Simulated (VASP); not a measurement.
# Al15N15O (a cell with a defect) (V_Al-O_N) in VASP: single point with PBE

Aim: the single point of Al15N15O (a cell with a defect) (V_Al-O_N) with PBE.

All numbers are computed with VASP 6.6.1; they aren't measurements. Logs are shortened: lines on timing, memory, paths and dates and some standing lists are left out, and cuts for length are marked.

## 1. The cell of the first run

The cell holds a defect, 31 atoms: a = 6.260 Å, b = 6.260 Å, c = 10.035 Å, α = 90.00°, β = 90.00°, γ = 120.00°.

## 2. Single point, PBE, collinear spin

File INCAR:

```
  PREC = Accurate
  ENCUT = 520
  EDIFF = 1E-6
  ISMEAR = 0
  SIGMA = 0.01
  LREAL = Auto
  LASPH = True
  NELM = 150
  ALGO = Normal
  ISIF = 2
  LWAVE = False
  LCHARG = True
  ISPIN = 2
  MAGMOM = 0 0 0 0 0 0 0 0 0 0 0 0 0 0 0 0.03 0.03 0.05 0.56 0.33 0.01 0.06 0 0.35 0.01 0.06 0 0.01 0 0 0.01
  LORBIT = 11
  NUPDOWN = 2.0
  GGA = PE
  LELF = True
  LVHAR = True
  NBANDS = 88
```

File KPOINTS:

```
Automatic mesh
0
Gamma
  1 1 1
  0.25 0.25 0.25
```

File POSCAR:

```
Al15N15O
1.0
    6.2595139102      0.0000000601      0.0000000000
   -3.1297570100      5.4208980298      0.0000000000
    0.0000000000      0.0000000000     10.0348065900
Al O N
15 1 15
Direct
    0.3321900361      0.1676036081      0.2517127589
    0.3355422894      0.1652948751      0.7511553590
    0.1656126190      0.3348501687      1.0004954068
    0.3381092108      0.6690970013      0.2518381306
    0.1699268912      0.8347017383      0.4979557574
    0.3370921341      0.6751192547      0.7477706396
    0.1658155931      0.8337853878      1.0012759789
    0.8302596066      0.1616311758      0.2509834903
    0.6649853940      0.3301993064      0.4979686013
    0.8260659671      0.1638934995      0.7479220281
    0.6661152212      0.3346918148      1.0011961106
    0.8340431951      0.6659917720      0.2486948313
    0.6708187250      0.8269579699      0.5024529637
    0.8346518587      0.6663503689      0.7498182298
    0.6675990030      0.8327488685      0.9983688463
    0.3403107079      0.1600537471      0.4354201638
    0.1670637176      0.3324295005      0.1918833795
    0.3315898964      0.1681732895      0.9409565523
    0.1675010296      0.3344157740      0.7134431755
    0.3587474814      0.7064955013      0.4355196493
    0.1689983626      0.8338741086      0.1901869722
    0.3320607027      0.6698335739      0.9392909408
    0.1685840724      0.8363703183      0.6874621370
    0.7898243547      0.1380728647      0.4345430203
    0.6658327988      0.3312403375      0.1899274038
    0.8304223318      0.1686350166      0.9392290485
    0.6647380810      0.3322277639      0.6873863220
    0.8359087601      0.6638883659      0.4389438496
    0.6697491806      0.8295306342      0.1856382663
    0.8333195830      0.6671193155      0.9387358935
    0.6698545250      0.8313897486      0.6922064032
```

Potentials or basis: VASP PAW PBE potentials, release 64 (Al, O, N).

The run is started by

```console
$ cat potpaw_PBE.64/Al/POTCAR potpaw_PBE.64/O/POTCAR potpaw_PBE.64/N/POTCAR > POTCAR
$ mpirun -np 1 vasp_std > vasp.out
```

OUTCAR:

```text
PREC = Accurate
   ENCUT = 520
   EDIFF = 1E-6
   ISMEAR = 0
   LREAL = Auto
   LASPH = True
   NELM = 150
   ISIF = 2
   ISPIN = 2
   LORBIT = 11
   NUPDOWN = 2.0
   GGA = PE

 ion  position               nearest neighbor table
   1  0.332  0.168  0.252-  16 1.85  17 1.89  21 1.91  25 1.91   9 3.06   5 3.06   7 3.10  11 3.10
                             3 3.10   4 3.12   8 3.12  12 3.13  12 3.13   8 3.14   4 3.14
   2  0.336  0.165  0.751-  19 1.87  23 1.89  27 1.90  18 1.90   6 3.07  10 3.08  11 3.08   7 3.09
                             9 3.11   3 3.11   5 3.11  14 3.13  14 3.13  10 3.18   6 3.19
   3  0.166  0.335  0.000-  18 1.90  22 1.92  26 1.92  17 1.92   8 3.10   1 3.10   4 3.11   2 3.11
                             7 3.12  11 3.13  15 3.13  15 3.13  10 3.13  11 3.13   6 3.14   7 3.14
   4  0.338  0.669  0.252-  20 1.85  21 1.91  29 1.92  17 1.92   5 3.06   8 3.08  13 3.10   3 3.11
                             7 3.11  15 3.11  12 3.11   1 3.12   1 3.14  12 3.15   8 3.18
   5  0.170  0.835  0.498-  20 1.84  16 1.87  23 1.90  28 1.91   1 3.06   4 3.06   6 3.07  12 3.09
                             9 3.10  13 3.10   2 3.11  14 3.11   9 3.16  13 3.16
   6  0.337  0.675  0.748-  19 1.88  23 1.89  31 1.89  22 1.92  13 3.06  10 3.06   5 3.07   2 3.07
                            15 3.09   7 3.11  14 3.12   3 3.14  14 3.14   2 3.19  10 3.20
   7  0.166  0.834  0.001-  22 1.89  21 1.90  30 1.91  18 1.91  12 3.07   2 3.09  14 3.10   1 3.10
                             4 3.11   6 3.11  15 3.12   3 3.12  11 3.13  11 3.13   3 3.14  15 3.14
   8  0.830  0.162  0.251-  24 1.86  25 1.91  29 1.92  17 1.92   9 3.07   4 3.08  15 3.10   3 3.10
                            11 3.10  13 3.11  12 3.11   1 3.12   1 3.14  12 3.15   4 3.18
   9  0.665  0.330  0.498-  24 1.84  16 1.87  27 1.90  28 1.90   1 3.06   8 3.07  10 3.07  13 3.09
[... 15 lines left out ...]
  18  0.332  0.168  0.941-   3 1.90   2 1.90   7 1.91  11 1.91
  19  0.168  0.334  0.713-   2 1.87   6 1.88  10 1.88
  20  0.359  0.706  0.436-  13 1.83   5 1.84   4 1.85
  21  0.169  0.834  0.190-   7 1.90  12 1.91   1 1.91   4 1.91
  22  0.332  0.670  0.939-   7 1.89  15 1.91   3 1.92   6 1.92
  23  0.169  0.836  0.687-   6 1.89   2 1.89   5 1.90  14 1.92
  24  0.790  0.138  0.435-  13 1.83   9 1.84   8 1.86
  25  0.666  0.331  0.190-  11 1.89  12 1.91   8 1.91   1 1.91
  26  0.830  0.169  0.939-  11 1.90  15 1.92   3 1.92  10 1.92
  27  0.665  0.332  0.687-  10 1.89   2 1.90   9 1.90  14 1.92
  28  0.836  0.664  0.439-  13 1.89   9 1.90   5 1.91  12 1.91
  29  0.670  0.830  0.186-  15 1.88  12 1.89   8 1.92   4 1.92
  30  0.833  0.667  0.939-  15 1.89  14 1.90  11 1.91   7 1.91
  31  0.670  0.831  0.692-  14 1.88  10 1.89   6 1.89  13 1.90

  LATTYP: Found a hexagonal cell.
 ALAT       =     6.2595139102
 C/A-ratio  =     1.6031287308

  Lattice vectors:

 A1 = (   6.2595139102,   0.0000000601,   0.0000000000)
 A2 = (  -3.1297570100,   5.4208980298,   0.0000000000)
 A3 = (   0.0000000000,   0.0000000000,  10.0348065900)

Analysis of symmetry for initial positions (statically):
=====================================================================
 Subroutine PRICEL returns:
 Original cell was already a primitive cell.

 Routine SETGRP: Setting up the symmetry group for a
 hexagonal supercell.

 Subroutine GETGRP returns: Found  1 space group operations
 (whereof  1 operations were pure point group operations)
 out of a pool of 24 trial point group operations.

The static configuration has the point symmetry C_1 .

Analysis of symmetry for dynamics (positions and initial velocities):
=====================================================================
 Subroutine PRICEL returns:
 Original cell was already a primitive cell.

 Routine SETGRP: Setting up the symmetry group for a
 hexagonal supercell.

 Subroutine GETGRP returns: Found  1 space group operations
 (whereof  1 operations were pure point group operations)
 out of a pool of 24 trial point group operations.

The dynamic configuration has the point symmetry C_1 .

Analysis of structural, dynamic, and magnetic symmetry:
=====================================================================
 Subroutine PRICEL returns:
 Original cell was already a primitive cell.

 Routine SETGRP: Setting up the symmetry group for a
 hexagonal supercell.

 Subroutine GETGRP returns: Found  1 space group operations
 (whereof  1 operations were pure point group operations)
 out of a pool of 24 trial point group operations.

[... 129 lines left out ...]
 SYSTEM =  unknown system
   PREC   = accura    normal or accurate (medium, high low for compatibility)
   ISTART =      0    job   : 0-new  1-cont  2-samecut
   ICHARG =      2    charge: 1-file 2-atom 10-const
   ISPIN  =      2    spin polarized calculation?
   LNONCOLLINEAR =      F non collinear calculations
   LSORBIT =      F    spin-orbit coupling
   LASPH  =      T    aspherical Exc in radial PAW
   ENCUT  =  520.0 eV  38.22 Ry    6.18 a.u.  11.64 11.64 18.66*2*pi/ulx,y,z
   NELM   =    150;   NELMIN=  2; NELMDL= -5     # of ELM steps
   EDIFF  = 0.1E-05   stopping-criterion for ELM
   LREAL  =      T    real-space projection
   EDIFFG = 0.1E-04   stopping-criterion for IOM
   NSW    =      0    number of steps for IOM
   IBRION =     -1    ionic relax: 0-MD 1-quasi-New 2-CG
   NFREE  =      0    steps in history (QN), initial steepest desc. (CG)
   ISIF   =      2    stress and relaxation
   ISYM   =      2    0-nonsym 1-usesym 2-fastsym
   POTIM  = 0.5000    time-step for ionic-motion
   TEBEG  =    0.0;   TEEND  =   0.0 temperature during run
   PSTRESS=    0.0 pullay stress
   NELECT =     126.0000    total number of electrons
   NUPDOWN=       2.0000    fix difference up-down
   EMIN   =  10.00;   EMAX   =-10.00  energy-range for DOS
   EFERMI =   0.00;   METHOD = LEGACY
   ISMEAR =     0;   SIGMA  =   0.01  broadening in eV -4-tet -1-fermi 0-gaus
   EFERMI_NEDOS =   21; number of points for ismear=-14 and -15
   IALGO  =     38    algorithm
   IMIX   =      4    mixing-type and parameters
     AMIX     =   0.40;   BMIX     =  1.00
     AMIX_MAG =   1.60;   BMIX_MAG =  1.00
  volume/ion in A,a.u.               =      10.98        74.12
  Fermi-wavevector in a.u.,A,eV,Ry     =   1.175325  2.221043 18.794944  1.381389
  Thomas-Fermi vector in A             =   2.311708
   LORBIT       =     11    0 simple, 1 ext, 2 COOP (PROOUT), +10 PAW based schemes
   GGA     = PE    functional components
   LHFCALC =     F    Hartree Fock is set to
   AEXX    =    0.0000 exact exchange contribution
   IVDW    =     0    specifies the selected vdW correction
   LEPSILON=     F    determine dielectric tensor
   LRPA    =     F    only Hartree local field effects (RPA)
 spin polarized calculation
 Gauss-broadening in eV      SIGMA  =   0.01
  energy-cutoff  :      520.00
  volume of cell :      340.50
 maximum number of plane-waves:      9148
 NGX is ok and might be reduce to    48
   NGX = 23   NGY = 23   NGZ = 37

 number of electron     125.9999998 magnetization       1.9999876

 Free energy of the ion-electron system (eV)
  ---------------------------------------------------
  ext. energy  EPLUGINS =         0.00000000
  ---------------------------------------------------
  free energy    TOTEN  =      -229.56944415 eV

  energy without entropy =     -229.56944415  energy(sigma->0) =     -229.56944415

 E-fermi :   5.6416     XC(G=0): -10.6017

 val. band max:        5.6110074641   @ k =   0.2500   0.5000   0.2500
 cond. band min:       5.9276866282   @ k =  -0.2500  -0.2500   0.2500
 fundamental gap:      0.3166791641
 Fermi energy:         5.6663286380

 spin component 1

 k-point     1 :       0.2500    0.2500    0.2500
  band No.  band energies     occupation
      1     -12.4073      1.00000
      2      -9.1629      1.00000
      3      -8.7375      1.00000
      4      -8.5537      1.00000
      5      -8.5100      1.00000
      6      -8.1896      1.00000
[... 457 lines left out ...]
     74      12.3494      0.00000
     75      12.4568      0.00000
 Fermi energy:         5.6416168794

 spin component 2

 k-point     1 :       0.2500    0.2500    0.2500
  band No.  band energies     occupation
      1     -12.3678      1.00000
      2      -9.0771      1.00000
      3      -8.6490      1.00000
      4      -8.4774      1.00000
      5      -8.3898      1.00000
      6      -8.1406      1.00000
[... 457 lines left out ...]
     74      12.4191      0.00000
     75      12.5339      0.00000
 [bands above 75 left out]

------------------------ aborting loop because EDIFF is reached ----------------------------------------

  FORCE on cell =-STRESS in cart. coord.  units (eV):
  Direction    XX          YY          ZZ          XY          YZ          ZX
  --------------------------------------------------------------------------------------
  -------------------------------------------------------------------------------------
  Total        0.0435599     -3.2192990      5.6018378     -2.9164113      0.0042377      0.1803140
  in kB        0.2049634    -15.1478516     26.3584737    -13.7226663      0.0199398      0.8484361
  external PRESSURE =       3.8051952 kB  Pullay stress =       0.0000000 kB

 VOLUME and BASIS-vectors are now :
 -----------------------------------------------------------------------------
  energy-cutoff  :      520.00
  volume of cell :      340.50
      direct lattice vectors                 reciprocal lattice vectors
     6.259513910  0.000000060  0.000000000     0.159756813  0.092235641  0.000000000
    -3.129757010  5.420898030  0.000000000    -0.000000002  0.184471279  0.000000000
     0.000000000  0.000000000 10.034806590     0.000000000  0.000000000  0.099653141

 POSITION                                       TOTAL-FORCE (eV/Angst)
 -----------------------------------------------------------------------------------
      1.55479      0.90856      2.52589         0.069927     -0.036706     -0.028002
      1.58300      0.89605      7.53770         0.075406     -0.037587     -0.038963
     -0.01135      1.81519      0.00497        -0.130770      0.061683     -0.040597
      0.02229      3.62711      2.52715         0.050966     -0.176621     -0.160545
     -1.54875      4.52483      4.99689        -0.223244      0.157976      0.076637
     -0.00293      3.65975      7.50373         0.090155     -0.161225      0.068799
[... 23 lines left out ...]
      3.12825      3.61639      9.42003         0.173963     -0.097644      0.016419
      1.59092      4.50688      6.94616        -0.169402      0.080616     -0.176770
 -----------------------------------------------------------------------------------
    total drift:                               -0.000013     -0.000975      0.008179

  FREE ENERGIE OF THE ION-ELECTRON SYSTEM (eV)
  ---------------------------------------------------
  free  energy   TOTEN  =      -229.5694441512 eV

  energy  without entropy=     -229.5694441512  energy(sigma->0) =     -229.56944415

 total charge

# of ion       s       p       d       tot
------------------------------------------
    1        0.368   0.418   0.000   0.786
    2        0.377   0.441   0.000   0.818
    3        0.370   0.421   0.000   0.791
    4        0.374   0.431   0.000   0.805
    5        0.369   0.425   0.000   0.794
    6        0.375   0.436   0.000   0.812
[... 23 lines left out ...]
   30        1.230   2.615   0.000   3.844
   31        1.230   2.628   0.000   3.858
--------------------------------------------------
tot         25.691  48.857   0.000  74.548

 magnetization (x)

# of ion       s       p       d       tot
------------------------------------------
    1       -0.000   0.000   0.000   0.000
    2       -0.002  -0.003   0.000  -0.005
    3        0.001  -0.000   0.000   0.001
    4       -0.001  -0.001   0.000  -0.002
    5       -0.001  -0.001   0.000  -0.002
    6       -0.002  -0.004   0.000  -0.006
[... 23 lines left out ...]
   30       -0.000   0.000   0.000   0.000
   31       -0.000   0.002   0.000   0.002
--------------------------------------------------
tot          0.028   1.303   0.000   1.331
```

Run time: 8.7 min. Hardware: 1 thread of AMD EPYC 9R45 (Zen 5), shared host; peak memory 0.67 GiB.

What came out:

```
Free energy                                           : -229.5694 eV
Pressure                                              : 0.4 GPa
Largest force                                         : 0.363 eV/Å
Net moment                                            : 2.00 μB per cell
Site moments                                          : Al +0.00, -0.01, -0.00; O +0.02; N +0.01, +0.04, +0.47, +0.34, +0.00 μB
Valence electrons inside the program's atomic spheres : Al 0.79, 0.82, 0.81, 0.84, 0.80; O 5.11; N 3.83, 3.73, 3.78, 3.84, 3.85, 3.86
```

Forces in eV/Å, atoms in the order of the input:
```
Al   0.070 -0.037 -0.028
Al   0.075 -0.038 -0.039
Al  -0.131  0.062 -0.041
Al   0.051 -0.177 -0.161
Al  -0.223  0.158  0.077
Al   0.090 -0.161  0.069
Al  -0.077  0.064 -0.020
Al   0.175  0.018 -0.116
Al  -0.177  0.066  0.051
Al   0.207  0.022  0.041
Al  -0.079  0.021 -0.036
Al   0.131 -0.077  0.014
Al   0.153 -0.062  0.257
Al   0.133 -0.087  0.009
Al  -0.147  0.090 -0.049
O    0.233 -0.172  0.020
N   -0.181  0.116  0.012
N    0.203 -0.096  0.003
N   -0.221  0.075 -0.128
N   -0.066 -0.300 -0.035
N   -0.171  0.071  0.045
N    0.151 -0.069  0.014
N   -0.142  0.083  0.017
N    0.198  0.303  0.011
N   -0.142  0.103  0.057
N    0.151 -0.114  0.046
N   -0.154  0.082  0.030
N    0.061 -0.041 -0.032
N   -0.177  0.110  0.071
N    0.174 -0.098  0.016
N   -0.169  0.081 -0.177
```

Caveat: the k points lie up to 1.16 Å⁻¹ apart; the total moment is fixed, so each spin has its own Fermi level.
